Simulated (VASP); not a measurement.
# Nb (P6/mmm) in VASP: relaxation of cell and atoms with r2SCAN

Aim: the relaxation of cell and atoms of Nb with r2SCAN.

All numbers are computed with VASP 6.6.1; they aren't measurements. Logs are shortened: lines on timing, memory, paths and dates and some standing lists are left out, and cuts for length are marked.

### 1 The cell of the first run

It takes space group P6/mmm (No. 191, hexagonal). Conventional cell: a = 2.879 Å, b = 2.879 Å, c = 2.703 Å, α = 90.00°, β = 90.00°, γ = 120.00°. Nb (site symmetry 6/mmm) has 8 Nb at 2.70 to 2.88 Å within 3.6 Å.

This isn't the form of Nb at room conditions, which is bcc.

### 2 Relaxation of cell and atoms, r2SCAN

Input file POSCAR:

```
Nb
1.0
    2.8787726823      0.0000000000      0.0000000000
   -1.4393863411      2.4930902746      0.0000000000
    0.0000000000      0.0000000000      2.7032132146
Nb
1
Direct
    0.0000000000      0.0000000000      0.0000000000
```

Input file INCAR.step1:

```
PREC = Accurate
ENCUT = 550
ISMEAR = 0
SIGMA = 0.1
LREAL = F
LASPH = T
NELM = 120
GGA = PE
ALGO = Normal
EDIFF = 1E-5
LWAVE = T
LCHARG = F
GGA_COMPAT = F
IBRION = 2
ISIF = 3
EDIFFG = -0.005
NELMIN = 4
NSW = 100
```

Input file INCAR.step2:

```
PREC = Accurate
ENCUT = 550
EDIFF = 1E-7
ISMEAR = 0
SIGMA = 0.1
LREAL = F
LASPH = T
NELM = 120
ALGO = Normal
ISIF = 3
LWAVE = F
LCHARG = F
METAGGA = R2SCAN
LMIXTAU = T
IBRION = 2
NSW = 100
EDIFFG = -0.01
ISTART = 1
GGA_COMPAT = F
NELMIN = 4
```

Input file KPOINTS:

```
regular mesh
0
Gamma
  24 24 20
```

Potentials or basis: VASP PAW PBE potentials, release 64 (Nb_sv).

The run is started by

```bash
> cat potpaw_PBE.64/Nb_sv/POTCAR > POTCAR
> cp INCAR.step1 INCAR
> mpirun -np 1 vasp_std > vasp.out
> cp INCAR.step2 INCAR
> mpirun -np 1 vasp_std > vasp.out
```

OUTCAR:

```text
PREC = Accurate
   ENCUT = 550
   EDIFF = 1E-7
   ISMEAR = 0
   LREAL = F
   LASPH = T
   NELM = 120
   ISIF = 3
   METAGGA = R2SCAN
   IBRION = 2
   NSW = 100
   EDIFFG = -0.01
   ISTART = 1
   NELMIN = 4

 ion  position               nearest neighbor table
   1  0.000  0.000  0.000-

  LATTYP: Found a hexagonal cell.
 ALAT       =     2.8787726823
 C/A-ratio  =     0.9390158630

  Lattice vectors:

 A1 = (   2.8787726823,   0.0000000000,   0.0000000000)
 A2 = (  -1.4393863411,   2.4930902746,   0.0000000000)
 A3 = (   0.0000000000,   0.0000000000,   2.7032132146)

Analysis of symmetry for initial positions (statically):
=====================================================================
 Subroutine PRICEL returns:
 Original cell was already a primitive cell.

 Routine SETGRP: Setting up the symmetry group for a
 hexagonal supercell.

 Subroutine GETGRP returns: Found 24 space group operations
 (whereof 24 operations were pure point group operations)
 out of a pool of 24 trial point group operations.

The static configuration has the point symmetry D_6h.

Analysis of symmetry for dynamics (positions and initial velocities):
=====================================================================
 Subroutine PRICEL returns:
 Original cell was already a primitive cell.

 Routine SETGRP: Setting up the symmetry group for a
 hexagonal supercell.

 Subroutine GETGRP returns: Found 24 space group operations
 (whereof 24 operations were pure point group operations)
 out of a pool of 24 trial point group operations.

The dynamic configuration has the point symmetry D_6h.

 Subroutine INISYM returns: Found 24 space group operations
 (whereof 24 operations are pure point group operations),
 and found     1 'primitive' translations

----------------------------------------------------------------------------------------

                                     Primitive cell

  volume of cell :      19.4011

  direct lattice vectors                    reciprocal lattice vectors
     2.878772682  0.000000000  0.000000000     0.347370255  0.200554310  0.000000000
    -1.439386341  2.493090275  0.000000000     0.000000000  0.401108620  0.000000000
     0.000000000  0.000000000  2.703213215     0.000000000  0.000000000  0.369930124

  length of vectors
     2.878772682  2.878772682  2.703213215     0.401108620  0.401108620  0.369930124

  position of ions in fractional coordinates (direct lattice)
     0.000000000  0.000000000  0.000000000

  ion indices of the primitive-cell ions
   primitive index   ion index
                 1           1

----------------------------------------------------------------------------------------

 KPOINTS: regular mesh

Automatic generation of k-mesh.
 Grid dimensions read from file:
 generate k-points for:   24   24   20

 Generating k-lattice:

  Cartesian coordinates                     Fractional coordinates (reciprocal lattice)
     0.014473761  0.008356430  0.000000000     0.041666667 -0.000000000  0.000000000
     0.000000000  0.016712859  0.000000000     0.000000000  0.041666667  0.000000000
     0.000000000  0.000000000  0.018496506     0.000000000  0.000000000  0.050000000

  Length of vectors
     0.016712859  0.016712859  0.018496506

  Shift w.r.t. Gamma in fractional coordinates (k-lattice)
     0.000000000  0.000000000  0.000000000

 Subroutine IBZKPT returns following result:
 ===========================================

 Found    671 irreducible k-points:

 Following reciprocal coordinates:
            Coordinates               Weight
  0.000000  0.000000  0.000000      1.000000
  0.041667 -0.000000  0.000000      6.000000
  0.083333 -0.000000  0.000000      6.000000
  0.125000 -0.000000  0.000000      6.000000
  0.166667 -0.000000  0.000000      6.000000
  0.208333  0.000000  0.000000      6.000000
[... 16 lines left out ...]
  0.416667  0.041667  0.000000     12.000000
  0.458333  0.041667  0.000000     12.000000
 [... further k-points ...]
   k-points           NKPTS =    671   k-points in BZ     NKDIM =    671   number of bands    NBANDS=     10
   number of dos      NEDOS =    301   number of ions     NIONS =      1
   total plane-waves  NPLWV =  13824
   dimension x,y,z NGX =    24 NGY =   24 NGZ =   24
   dimension x,y,z NGXF=    48 NGYF=   48 NGZF=   48
   ions per type =               1
   NGX,Y,Z   is equivalent  to a cutoff of  13.86, 13.86, 14.76 a.u.
   NGXF,Y,Z  is equivalent  to a cutoff of  27.72, 27.72, 29.52 a.u.
 SYSTEM =  unknown system
   PREC   = accura    normal or accurate (medium, high low for compatibility)
   ISTART =      1    job   : 0-new  1-cont  2-samecut
   ICHARG =      0    charge: 1-file 2-atom 10-const
   ISPIN  =      1    spin polarized calculation?
   LNONCOLLINEAR =      F non collinear calculations
   LSORBIT =      F    spin-orbit coupling
   LASPH  =      T    aspherical Exc in radial PAW
   ENCUT  =  550.0 eV  40.42 Ry    6.36 a.u.   5.50  5.50  5.17*2*pi/ulx,y,z
   NELM   =    120;   NELMIN=  4; NELMDL=  0     # of ELM steps
   EDIFF  = 0.1E-06   stopping-criterion for ELM
   LREAL  =      F    real-space projection
   EDIFFG = -.1E-01   stopping-criterion for IOM
   NSW    =    100    number of steps for IOM
   IBRION =      2    ionic relax: 0-MD 1-quasi-New 2-CG
   NFREE  =      1    steps in history (QN), initial steepest desc. (CG)
   ISIF   =      3    stress and relaxation
   ISYM   =      2    0-nonsym 1-usesym 2-fastsym
   POTIM  = 0.5000    time-step for ionic-motion
   TEBEG  =    0.0;   TEEND  =   0.0 temperature during run
   PSTRESS=    0.0 pullay stress
   NELECT =      13.0000    total number of electrons
   NUPDOWN=      -1.0000    fix difference up-down
   EMIN   =  10.00;   EMAX   =-10.00  energy-range for DOS
   EFERMI =   0.00;   METHOD = LEGACY
   ISMEAR =     0;   SIGMA  =   0.10  broadening in eV -4-tet -1-fermi 0-gaus
   EFERMI_NEDOS =   21; number of points for ismear=-14 and -15
   IALGO  =     38    algorithm
   IMIX   =      4    mixing-type and parameters
     AMIX     =   0.40;   BMIX     =  1.00
     AMIX_MAG =   1.60;   BMIX_MAG =  1.00
  volume/ion in A,a.u.               =      19.40       130.92
  Fermi-wavevector in a.u.,A,eV,Ry     =   1.432564  2.707154 27.922418  2.052240
  Thomas-Fermi vector in A             =   2.552178
   LORBIT       =      0    0 simple, 1 ext, 2 COOP (PROOUT), +10 PAW based schemes
   METAGGA = R2SCAN    functional components
   LHFCALC =     F    Hartree Fock is set to
   AEXX    =    0.0000 exact exchange contribution
   IVDW    =     0    specifies the selected vdW correction
   LEPSILON=     F    determine dielectric tensor
   LRPA    =     F    only Hartree local field effects (RPA)
 conjugate gradient relaxation of ions
 non-spin polarized calculation
 Gauss-broadening in eV      SIGMA  =   0.10
  energy-cutoff  :      550.00
  volume of cell :       19.40
 maximum number of plane-waves:       599
 NGX is ok and might be reduce to    24

--------------------------------------- Ionic step        1  -------------------------------------------

 number of electron      13.0000000 magnetization

 Free energy of the ion-electron system (eV)
  ---------------------------------------------------
  ext. energy  EPLUGINS =         0.00000000
  ---------------------------------------------------
  free energy    TOTEN  =       -24.22930737 eV

  energy without entropy =      -24.22366170  energy(sigma->0) =      -24.22648453

------------------------ aborting loop because EDIFF is reached ----------------------------------------

  FORCE on cell =-STRESS in cart. coord.  units (eV):
  Direction    XX          YY          ZZ          XY          YZ          ZX
  --------------------------------------------------------------------------------------
  -------------------------------------------------------------------------------------
  Total       -0.3039627     -0.3039627      0.1355299     -0.0000000      0.0000000      0.0000000
  in kB      -25.1018188    -25.1018188     11.1923145     -0.0000000      0.0000000      0.0000000
  external PRESSURE =     -13.0037744 kB  Pullay stress =       0.0000000 kB

 VOLUME and BASIS-vectors are now :
 -----------------------------------------------------------------------------
  energy-cutoff  :      550.00
  volume of cell :       19.40
      direct lattice vectors                 reciprocal lattice vectors
     2.878772682  0.000000000  0.000000000     0.347370255  0.200554310  0.000000000
    -1.439386341  2.493090275  0.000000000     0.000000000  0.401108620  0.000000000
     0.000000000  0.000000000  2.703213215     0.000000000  0.000000000  0.369930124
[... 141 lines left out ...]
 POSITION                                       TOTAL-FORCE (eV/Angst)
 -----------------------------------------------------------------------------------
      1.42986      2.47659      2.71947        -0.000000      0.000000      0.000000
 -----------------------------------------------------------------------------------
    total drift:                                0.000000     -0.000000     -0.000000

  FREE ENERGIE OF THE ION-ELECTRON SYSTEM (eV)
  ---------------------------------------------------
  free  energy   TOTEN  =       -24.2315787820 eV

  energy  without entropy=      -24.2255920585  energy(sigma->0) =      -24.22858542

--------------------------------------- Ionic step        6  -------------------------------------------

 number of electron      12.9999999 magnetization

 Free energy of the ion-electron system (eV)
  ---------------------------------------------------
  ext. energy  EPLUGINS =         0.00000000
  ---------------------------------------------------
  free energy    TOTEN  =       -24.23162828 eV

  energy without entropy =      -24.22568063  energy(sigma->0) =      -24.22865445

 E-fermi :  10.6366     XC(G=0): -13.1602

 val. band max:       10.6357866651   @ k =   0.0833   0.0417   0.2000
 cond. band min:      10.6374709807   @ k =   0.3333   0.0833   0.2000
 fundamental gap:      0.0016843155
 Fermi energy:        10.6366434904

 k-point     1 :       0.0000    0.0000    0.0000
  band No.  band energies     occupation
      1     -46.0600      2.00000
      2     -20.6080      2.00000
      3     -20.6006      2.00000
      4     -20.6006      2.00000
      5       4.2475      2.00000
      6       7.3027      2.00000
      7      10.8536      0.00215
      8      10.8536      0.00215
      9      16.0070      0.00000
     10      16.0070      0.00000

 k-point     2 :       0.0417   -0.0000    0.0000
  band No.  band energies     occupation
      1     -46.0562      2.00000
      2     -20.6270      2.00000
      3     -20.6063      2.00000
      4     -20.6053      2.00000
      5       4.3149      2.00000
      6       7.3338      2.00000
      7      10.7739      0.05221
      8      10.9162      0.00008
      9      15.9196      0.00000
     10      15.9940      0.00000
[... 274 lines left out ...]
 k-point    24 :       0.4583    0.0417    0.0000
  band No.  band energies     occupation
      1     -45.8260      2.00000
      2     -22.0273      2.00000
      3     -20.9443      2.00000
      4     -20.4449      2.00000
      5       6.6030      2.00000
      6       8.5233      2.00000
      7      11.6910      0.00000
      8      12.6834      0.00000
      9      15.2578      0.00000
     10      16.3269      0.00000

 [... further k-points ...]

------------------------ aborting loop because EDIFF is reached ----------------------------------------

  FORCE on cell =-STRESS in cart. coord.  units (eV):
  Direction    XX          YY          ZZ          XY          YZ          ZX
  --------------------------------------------------------------------------------------
  -------------------------------------------------------------------------------------
  Total        0.0031220      0.0031220     -0.0002384      0.0000000     -0.0000000      0.0000000
  in kB        0.2601750      0.2601750     -0.0198688      0.0000000     -0.0000000      0.0000000
  external PRESSURE =       0.1668271 kB  Pullay stress =       0.0000000 kB

 VOLUME and BASIS-vectors are now :
 -----------------------------------------------------------------------------
  energy-cutoff  :      550.00
  volume of cell :       19.23
      direct lattice vectors                 reciprocal lattice vectors
     2.859248527 -0.000000000  0.000000000     0.349742245  0.201923780 -0.000000000
    -1.429624263  2.476181860 -0.000000000     0.000000000  0.403847559 -0.000000000
     0.000000000  0.000000000  2.715483456     0.000000000  0.000000000  0.368258550

 POSITION                                       TOTAL-FORCE (eV/Angst)
 -----------------------------------------------------------------------------------
      0.00000      0.00000      0.00000        -0.000000     -0.000000      0.000000
 -----------------------------------------------------------------------------------
    total drift:                                0.000000      0.000000     -0.000000

  FREE ENERGIE OF THE ION-ELECTRON SYSTEM (eV)
  ---------------------------------------------------
  free  energy   TOTEN  =       -24.2316282801 eV

  energy  without entropy=      -24.2256806275  energy(sigma->0) =      -24.22865445

 reached required accuracy - stopping structural energy minimisation
```

Run time: 86 min. Hardware: 1 thread of Oxide Virtual Turin-like, shared host; peak memory 0.25 GiB.

What came out:

```
Free energy                           : -24.2316 eV
Relaxed volume                        : 19.23 Å³/atom
Relaxed cell                          : a = 2.859 Å, b = 2.859 Å, c = 2.715 Å, α = 90.00°, β = 90.00°, γ = 120.00°
Space group after relaxing (to 0.1 Å) : P6/mmm (No. 191)
Energy gained by relaxing             : 2.3 meV/atom
Ionic steps                           : 6
Pressure after relaxing               : 0.0 GPa
Band gap on the k mesh                : zero (an odd number of electrons rules out a gap without spin polarisation)
```

Step by step:
```csv
step,energy change (eV),largest force (eV/Å),pressure (GPa),volume (Å³)
1,0.0000,0.0000,-1.30,19.40
2,0.0008,0.0000,2.15,18.96
3,-0.0023,0.0000,0.24,19.20
4,-0.0023,0.0000,0.27,19.19
5,-0.0023,0.0000,-0.24,19.26
6,-0.0023,0.0000,0.02,19.23
```

Final structure:
```
Nb
1.0
     2.85925    0.00000    0.00000
    -1.42962    2.47618    0.00000
     0.00000    0.00000    2.71548
Nb
1
Direct
  0.00000 0.00000 0.00000
```

Caveat: the PAW data sets were made with another functional, which shifts forces and pressure a little.
